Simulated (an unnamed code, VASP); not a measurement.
# Ti: VASP beside the unnamed code

INCAR

```
  ALGO = Normal
  EDIFF = 1E-6
  EDIFFG = -0.005
  ENCUT = 600
  GGA = PE
  IBRION = 2
  ISIF = 3
  ISMEAR = -1
  LASPH = T
  LCHARG = F
  LREAL = F
  LWAVE = F
  NELM = 60
  NSW = 100
  PREC = Accurate
  SIGMA = 0.05
```

The input KPOINTS:

```
k-points
0
Gamma
  11 11 11
```

Contents of POSCAR:

```
Ti
1.0
    0.0000000000      3.2195088072      3.2195088072
    3.2195088072      0.0000000000      3.2195088072
    3.2195088072      3.2195088072      0.0000000000
Ti
2
Direct
    0.0000000000      0.0000000000      0.0000000000
    0.2500000000      0.2500000000      0.2500000000
```

Input for the unnamed code:

```yaml
crystal:
  lattice:
    - [0.0, 3.2195088072, 3.2195088072]
    - [3.2195088072, 0.0, 3.2195088072]
    - [3.2195088072, 3.2195088072, 0.0]
  atoms:
    - { symbol: Ti, position: [0.0, 0.0, 0.0] }
    - { symbol: Ti, position: [0.25, 0.25, 0.25] }
kpoints:
  mp_grid: { grid: [11, 11, 11] }
scf:
  occupations: { method: fermi_dirac, width: 0.05 }
hamiltonian:
  xc: pbe
  pseudopotentials: { kind: paw }
output:
  forces: true
  stress: true
relax:
  f_tol: 0.005
  max_steps: 80
  cell: {}
```

Alike in both runs: task relaxation of cell and atoms; functional PBE; k mesh 11 × 11 × 11; occupations fermi-dirac, width 0.05 eV; no spin polarisation.

```csv
,VASP,unnamed code
version,VASP 6.6.1,unnamed code
potentials or method,"VASP PAW PBE potentials, release 64 (Ti_sv)","PAW with the unnamed code's default frozen-core files, scalar-relativistic"
plane-wave cutoff (eV),600,420
valence electrons in the cell,24,24
```

|  | VASP | unnamed code | unnamed code less VASP |
| --- | --- | --- | --- |
| relaxed volume (Å³/atom) | 22.95 | 22.90 | -0.055 |
| relaxed cell length with the largest relative difference (Å) | 4.019 | 4.016 | -0.0032 |

Noted on VASP's run: the volume moved by over 15 %.
